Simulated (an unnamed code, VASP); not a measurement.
Cd3TeO2 in VASP and in the unnamed code

```
CELL_PARAMETERS angstrom
6.70438 0.00000 0.00000
0.00000 6.70438 0.00000
0.00000 0.00000 6.70438
ATOMIC_POSITIONS crystal
Cd 0.00000 0.50000 0.50000
Cd 0.50000 0.00000 0.50000
Cd 0.50000 0.50000 0.00000
Cd 0.00000 0.50000 0.00000
Cd 0.50000 0.00000 0.00000
Cd 0.00000 0.00000 0.50000
Te 0.00000 0.00000 0.00000
Te 0.50000 0.50000 0.50000
O 0.25000 0.25000 0.25000
O 0.75000 0.75000 0.25000
O 0.75000 0.25000 0.75000
O 0.25000 0.75000 0.75000
```

Alike in both runs: task relaxation of cell and atoms; functional PBE; k mesh 4 × 4 × 4; occupations gaussian, width 0.1 eV; no spin polarisation.

```csv
,VASP,unnamed code
version,VASP 6.6.1,unnamed code
potentials or method,"VASP PAW PBE potentials, release 64 (Cd, Te, O), cutoff 600 eV","scalar-relativistic, plane waves, PAW"
valence electrons in the cell,108,176
```

|  | VASP | unnamed code | unnamed code less VASP |
| --- | --- | --- | --- |
| gap on the k mesh at the Fermi level, each at its own relaxed structure (eV) | none | none | - |
| relaxed volume (Å³/atom) | 19.34 | 19.19 | -0.142 |
| relaxed length of the cell vector where the two differ most in proportion (Å) | 6.145 | 6.130 | -0.0150 |

A gap of «none» marks a metal or a gap that the smearing closes. VASP's potentials hold 108 valence electrons a cell and the unnamed code's 176, so a difference there can come from the potentials and not from the codes.

Neither program's run includes spin-orbit coupling. Noted on VASP's run: the volume moved by over 15 %.

Cost of the runs:

|  | VASP | unnamed code |
| --- | --- | --- |
| wall time | not given | 62 s |
| run on | 1 core | 1 thread |
| processor | virtual AMD Turin | AMD EPYC 9R45 (Zen 5) |
| launch command | `mpirun -np 1 vasp_std > vasp.out` | `dft run input.yaml --threads 1 --pin off --max-ram 2560MiB --backend cpu --events-out ev --progress --plain --runs-dir out` |

Each run was timed once on a host shared with other jobs, which can slow it. The unnamed code's time covers its whole relaxation, of 7 steps. The unnamed code was a development build.
